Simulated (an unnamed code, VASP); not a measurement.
# Two plane-wave programs on CsBa3

```xyz
4
Lattice="0.0000 5.2213 5.2213 5.2213 0.0000 5.2213 5.2213 5.2213 0.0000" Properties=species:S:1:pos:R:3 pbc="T T T"
Ba    5.2213    5.2213    5.2213
Ba    7.8319    7.8319    7.8319
Ba    2.6106    2.6106    2.6106
Cs    0.0000    0.0000    0.0000
```

Alike in both runs: functional PBEsol; k mesh 5 × 5 × 5; occupations fermi-dirac, width 0.05 eV; no spin polarisation.

```csv
,VASP,unnamed code
version,VASP 6.6.1,unnamed code
potentials or method,"VASP PAW PBE potentials, release 64 (Ba_sv, Cs_sv)",unnamed-code PAW
plane-wave cutoff (eV),520,420
valence electrons in the cell,39,39
task,single point,band structure
```

```csv
,VASP,unnamed code,unnamed code less VASP
gap on the k mesh at the Fermi level (eV),none,none,-
pressure (GPa),-0.5,-0.5,-0.02
```

VASP's potentials were made for PBE, not for PBEsol. A gap of «none» marks a metal or a gap that the smearing closes.

Neither program's run includes spin-orbit coupling.

Run times:

|  | VASP | unnamed code |
| --- | --- | --- |
| wall time | not given | 33 s |
| run on | 1 core | 2 threads |
| processor | AMD EPYC 9R45 (Zen 5) | Arm Neoverse V2 |
| launch command | `mpirun -np 1 vasp_std > vasp.out` | `dft run input.yaml --threads 2 --pin off --max-ram 5632MiB --backend cpu --events-out ev --progress --plain --runs-dir out` |

Each run was timed once on a shared host, so it is rough. A run may also have computed things that aren't shown. The unnamed code was a development build.
